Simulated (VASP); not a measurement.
Input of a VASP 6.6.1 run:

The input INCAR:

```
SYSTEM = TeRu
PREC = Accurate ; ENCUT = 500
EDIFF = 1E-7 ; ISMEAR = 0
SIGMA = 0.1 ; LREAL = .False.
LASPH = .True. ; NELM = 120
ALGO = Normal ; ISIF = 3
LWAVE = .False. ; LCHARG = .False.
GGA = PE ; IBRION = 2
NSW = 90 ; EDIFFG = -0.04
GGA_COMPAT = .False. ; NELMIN = 4
```

File KPOINTS:

```
regular mesh
0
Gamma
  6 6 6
  0 0 0
```

POSCAR

```
TeRu
1.0
    0.0000000000      2.6325466000      2.6325466000
    2.6325466000      0.0000000000      2.6325466000
    2.6325466000      2.6325466000      0.0000000000
Te Ru
1 1
Direct
    0.7500000000      0.7500000000      0.7500000000
    0.5000000000      0.5000000000      0.5000000000
```

Potentials or basis: VASP PAW PBE potentials, release 64 (Te, Ru_pv).

Run with:

```sh
$ cat potpaw_PBE.64/Te/POTCAR potpaw_PBE.64/Ru_pv/POTCAR > POTCAR
$ mpirun -np 1 vasp_std > vasp.out
```

**Question.** Estimate the band gap on the k mesh.

**Answer.** Zero (bands 10 and 11 overlap by 3.30 eV).

**Question.** Predict the relaxed cell.

**Answer.** a = 4.158 Å, b = 4.158 Å, c = 4.158 Å, α = 60.00°, β = 60.00°, γ = 60.00°.

Final structure:
```yaml
crystal:
  lattice:
    - [0.00000, 2.93999, 2.93999]
    - [2.93999, 0.00000, 2.93999]
    - [2.93999, 2.93999, 0.00000]
  atoms:
    - { symbol: Te, position: [0.75000, 0.75000, 0.75000] }
    - { symbol: Ru, position: [0.50000, 0.50000, 0.50000] }
```

Caveat: spin-orbit coupling is left out, which moves the levels of the heavy elements.

Cost: the PBE cell relaxation behind this (2 atoms in its input) took 45 s of wall time on one MPI rank of Intel Xeon 8481C. The host was shared, so the time is rough.
